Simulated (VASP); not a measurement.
# Li (P6_3/mmc) in VASP: a series of runs, part 2 of 2

VASP 6.6.1. Earlier steps stand in the parts before.

### 3 Single point, PBEsol

Contents of INCAR:

```
SYSTEM = Li
ALGO = Normal ; EDIFF = 1E-6
ENCUT = 750 ; GGA = PS
GGA_COMPAT = .FALSE. ; ISIF = 2
ISMEAR = -1 ; LASPH = .TRUE.
LCHARG = .TRUE. ; LELF = .TRUE.
LREAL = .FALSE. ; LVHAR = .TRUE.
LWAVE = .FALSE. ; NBANDS = 14
NELM = 120 ; PREC = Accurate
SIGMA = 0.1
```

Contents of KPOINTS:

```
k-points
0
G
  8 8 3
  0 0 0
```

Contents of POSCAR:

```
Li
1.0
    2.7118053438     -0.0000025799      0.0000000000
   -1.3559004377      2.3484936078      0.0000000000
    0.0000000000      0.0000000000      8.6205172435
Li
4
Direct
    0.0000000000      0.0000000000      0.0000000000
    0.3333333333      0.6666666667      0.2500000000
    0.0000000000      0.0000000000      0.5000000000
    0.6666666667      0.3333333333      0.7500000000
```

Potentials or basis: VASP PAW PBE potentials, release 64 (Li_sv).

Launch:

```sh
> cat potpaw_PBE.64/Li_sv/POTCAR > POTCAR
> mpirun -np 1 vasp_std > vasp.out
```

OUTCAR:

```text
SYSTEM = Li
   EDIFF = 1E-6
   ENCUT = 750
   GGA = PS
   ISIF = 2
   ISMEAR = -1
   LASPH = .TRUE.
   LREAL = .FALSE.
   NELM = 120
   PREC = Accurate

 ion  position               nearest neighbor table
   1  0.000  0.000  0.000-
   2  0.333  0.667  0.250-
   3  0.000  0.000  0.500-
   4  0.667  0.333  0.750-

  LATTYP: Found a hexagonal cell.
 ALAT       =     2.7118053438
 C/A-ratio  =     3.1788849680

  Lattice vectors:

 A1 = (   2.7118053438,  -0.0000025799,   0.0000000000)
 A2 = (  -1.3559004377,   2.3484936078,   0.0000000000)
 A3 = (   0.0000000000,   0.0000000000,   8.6205172435)

Analysis of symmetry for initial positions (statically):
=====================================================================
 Subroutine PRICEL returns:
 Original cell was already a primitive cell.

 Routine SETGRP: Setting up the symmetry group for a
 hexagonal supercell.

 Subroutine GETGRP returns: Found 24 space group operations
 (whereof 12 operations were pure point group operations)
[... 179 lines left out ...]
      7      -0.7994      2.00000
      8       1.8868      0.74273
      9       6.6084      0.00000
     10      12.9089      0.00000
     11      12.9208      0.00000
     12      17.8541      0.00000
     13      17.8541      0.00000
     14      18.6131      0.00000
[... 309 lines left out ...]
      1     -43.3386      2.00000
      2     -43.3365      2.00000
      3     -43.3304      2.00000
      4     -43.3283      2.00000
      5       2.9109      0.00004
      6       3.1787      0.00000
      7       4.1152      0.00000
      8       4.2841      0.00000
      9       5.8804      0.00000
     10       5.8985      0.00000
     11       7.0848      0.00000
     12       7.3668      0.00000
     13       9.8937      0.00000
     14      10.5628      0.00000

------------------------ aborting loop because EDIFF is reached ----------------------------------------

  FORCE on cell =-STRESS in cart. coord.  units (eV):
  Direction    XX          YY          ZZ          XY          YZ          ZX
  --------------------------------------------------------------------------------------
  -------------------------------------------------------------------------------------
  Total        3.3543734      3.3543734      3.3427609     -0.0000000     -0.0000000      0.0000000
  in kB       97.8906028     97.8906028     97.5517170     -0.0000000     -0.0000000      0.0000000
  external PRESSURE =      97.7776408 kB  Pullay stress =       0.0000000 kB

 VOLUME and BASIS-vectors are now :
 -----------------------------------------------------------------------------
  energy-cutoff  :      750.00
  volume of cell :       54.90
      direct lattice vectors                 reciprocal lattice vectors
     2.711805344 -0.000002580  0.000000000     0.368758234  0.212902198  0.000000000
    -1.355900438  2.348493608  0.000000000     0.000000405  0.425805097  0.000000000
     0.000000000  0.000000000  8.620517244     0.000000000  0.000000000  0.116002320

 POSITION                                       TOTAL-FORCE (eV/Angst)
 -----------------------------------------------------------------------------------
      0.00000      0.00000      0.00000        -0.000000      0.000000     -0.000000
      0.00000      1.56566      2.15513        -0.000000      0.000000     -0.000000
      0.00000      0.00000      4.31026        -0.000000      0.000000     -0.000000
      1.35590      0.78283      6.46539         0.000000      0.000000      0.000000
 -----------------------------------------------------------------------------------
    total drift:                               -0.000000      0.000000     -0.000000

  FREE ENERGIE OF THE ION-ELECTRON SYSTEM (eV)
  ---------------------------------------------------
  free  energy   TOTEN  =        -7.2929083309 eV

  energy  without entropy=       -7.2417048806  energy(sigma->0) =       -7.26730661
```

OSZICAR:

```text
N       E                     dE             d eps       ncg     rms          rms(c)
DAV:   1     0.557683442023E+02    0.55768E+02   -0.56580E+03   560   0.107E+03
DAV:   2     0.233021274765E+01   -0.53438E+02   -0.51154E+02   686   0.239E+02
DAV:   3    -0.708144454966E+01   -0.94117E+01   -0.92977E+01  1042   0.531E+01
DAV:   4    -0.727222931277E+01   -0.19078E+00   -0.19064E+00   746   0.125E+01
DAV:   5    -0.727724918364E+01   -0.50199E-02   -0.50196E-02   878   0.162E+00    0.635E-01
DAV:   6    -0.728491924948E+01   -0.76701E-02   -0.67431E-03   798   0.519E-01    0.416E-01
DAV:   7    -0.729251534503E+01   -0.75961E-02   -0.19693E-02   644   0.856E-01    0.734E-02
DAV:   8    -0.729292310922E+01   -0.40776E-03   -0.43580E-03   914   0.396E-01    0.587E-02
DAV:   9    -0.729291297017E+01    0.10139E-04   -0.59240E-05   826   0.664E-02    0.113E-02
DAV:  10    -0.729291040703E+01    0.25631E-05   -0.91610E-06   824   0.307E-02    0.223E-02
DAV:  11    -0.729290824747E+01    0.21596E-05   -0.91139E-07   558   0.125E-02    0.482E-03
DAV:  12    -0.729290833093E+01   -0.83465E-07   -0.81440E-07   496   0.750E-03
   1 F= -.72929083E+01 E0= -.72673066E+01  d E =-.512035E-01
```

stdout:

```text
POSCAR found type information on POSCAR Li
 POSCAR found :  1 types and       4 ions
 scaLAPACK will be used
 -----------------------------------------------------------------------------
|                                                                             |
|                                                                             |
|     You enforced a specific xc type in the INCAR file but a different       |
|     I HOPE YOU KNOW WHAT YOU ARE DOING!                                     |
|                                                                             |
 -----------------------------------------------------------------------------

 LDA part: xc-table for (Slater+PW92), standard interpolation
 POSCAR, INCAR and KPOINTS ok, starting setup
 FFT: planning ... GRIDC
 FFT: planning ... GRID_SOFT
 FFT: planning ... GRID
 WAVECAR not read
 entering main loop
```

Run time: 20 s. Hardware: 1 thread of Intel Xeon 8481C, shared host; peak memory 0.19 GiB.

What came out:

```yaml
Free_energy: -7.2929 eV
Pressure: 9.8 GPa
Band_gap_on_the_k_mesh: zero (bands 6 and 7 overlap by 4.28 eV)
```

Levels at points of the mesh, in eV from the Fermi level:
```csv
k point,band 4,band 5,band 6,band 7,band 8,band 9
"(0.00, 0.00, 0.00)",-45.18,-3.92,-2.64,-2.63,0.05,4.77
"(0.50, 0.00, 0.00)",-45.16,-0.22,0.65,0.75,1.70,4.84
```

Caveat: the cell stands under pressure; the PAW data sets were made with another functional, which shifts forces and pressure a little.

### 4 Relaxation of cell and atoms, PBEsol

This run uses another cell than the first one, of 21.34 Å³/atom.

Contents of INCAR:

```
SYSTEM = Li
ALGO = Normal
EDIFF = 1E-7
EDIFFG = -0.02
ENCUT = 750
GGA = PS
GGA_COMPAT = .False.
IBRION = 2
ISIF = 3
ISMEAR = -1
LASPH = .True.
LCHARG = .False.
LREAL = .False.
LWAVE = .False.
NELM = 120
NELMIN = 4
NSW = 80
PREC = Accurate
SIGMA = 0.1
```

Contents of KPOINTS:

```
k-points
0
Gamma
  8 8 5
  0 0 0
```

Contents of POSCAR:

```
Li
1.0
    3.1110000000      0.0000000000      0.0000000000
   -1.5555000000      2.6942100000      0.0000000000
    0.0000000000      0.0000000000      5.0930000000
Li
2
Direct
    0.3333333333      0.6666666667      0.2500000000
    0.6666666667      0.3333333333      0.7500000000
```

Launch:

```sh
> cat potpaw_PBE.64/Li_sv/POTCAR > POTCAR
> mpirun -np 1 vasp_std > vasp.out
```

Run time: 30 s. Hardware: 1 thread of Intel Xeon 8481C, shared host; peak memory 0.18 GiB.

It converged, with:

| Quantity | Value |
| --- | --- |
| Free energy | -3.9465 eV |
| Relaxed volume | 20.07 Å³/atom |
| Relaxed cell | a = 3.063 Å, b = 3.063 Å, c = 4.940 Å, α = 90.00°, β = 90.00°, γ = 120.00° |
| Space group after relaxing (to 0.1 Å) | P6_3/mmc (No. 194) |
| Energy gained by relaxing | 3.5 meV/atom |
| Ionic steps | 4 |
| Pressure after relaxing | 0.0 GPa |
| Band gap on the k mesh | zero (bands 3 and 4 overlap by 3.37 eV) |

Stress tensor (GPa, compression positive):
```
 0.13  0.00  0.00
 0.00  0.13  0.00
 0.00  0.00 -0.12
```

Step by step:
| step | energy change (eV) | largest force (eV/Å) | pressure (GPa) | volume (Å³) |
| --- | --- | --- | --- | --- |
| 1 | 0.0000 | 0.0000 | -0.75 | 42.69 |
| 2 | -0.0029 | 0.0000 | -0.58 | 42.07 |
| 3 | -0.0068 | 0.0000 | -0.07 | 40.46 |
| 4 | -0.0069 | 0.0000 | 0.04 | 40.14 |

Final structure:
```
Li
1.0
     3.06305    0.00000    0.00000
    -1.53153    2.65269    0.00000
     0.00000    0.00000    4.93965
Li
2
Direct
  0.33333 0.66667 0.25000
  0.66667 0.33333 0.75000
```

Levels at points of the mesh, in eV from the Fermi level:
```tsv
k point	band 1	band 2	band 3	band 4	band 5	band 6	band 7
(0.00, 0.00, 0.00)	-45.85	-45.83	-3.55	0.08	3.09	12.44	12.44
(0.50, 0.00, 0.00)	-45.83	-45.83	-0.08	1.05	4.76	5.94	6.40
```

Caveat: the PAW data sets were made with another functional, which shifts forces and pressure a little.

### 5 Overview

| task | cell | k mesh | gap on the mesh (eV) | pressure (GPa) |
| --- | --- | --- | --- | --- |
| single point | a = 2.844, b = 2.844, c = 4.521 Å, angles 90.0, 90.0, 120.0°, 2 atoms, atomic positions A | 8 × 8 × 5 | none | 4.8 |
| single point | a = 2.712, b = 2.712, c = 8.621 Å, angles 90.0, 90.0, 120.0°, 4 atoms, atomic positions B | 8 × 8 × 3 | none | 9.8 |
| relaxation of cell and atoms | relaxed from a = 3.111, b = 3.111, c = 5.093 Å, angles 90.0, 90.0, 120.0°, 2 atoms, atomic positions A | 8 × 8 × 5 | none | 0.0 |

Alike in all rows: level PBEsol; potentials or basis VASP PAW PBE potentials, release 64 (Li_sv); no spin polarisation; cutoff (eV) 750; smearing fermi-dirac 0.1 eV.

Caveats: the PAW data sets were made with another functional, which shifts forces and pressure a little; the cell stands under pressure (at least some runs).

Absolute energies hang on the potentials; compare differences alone.
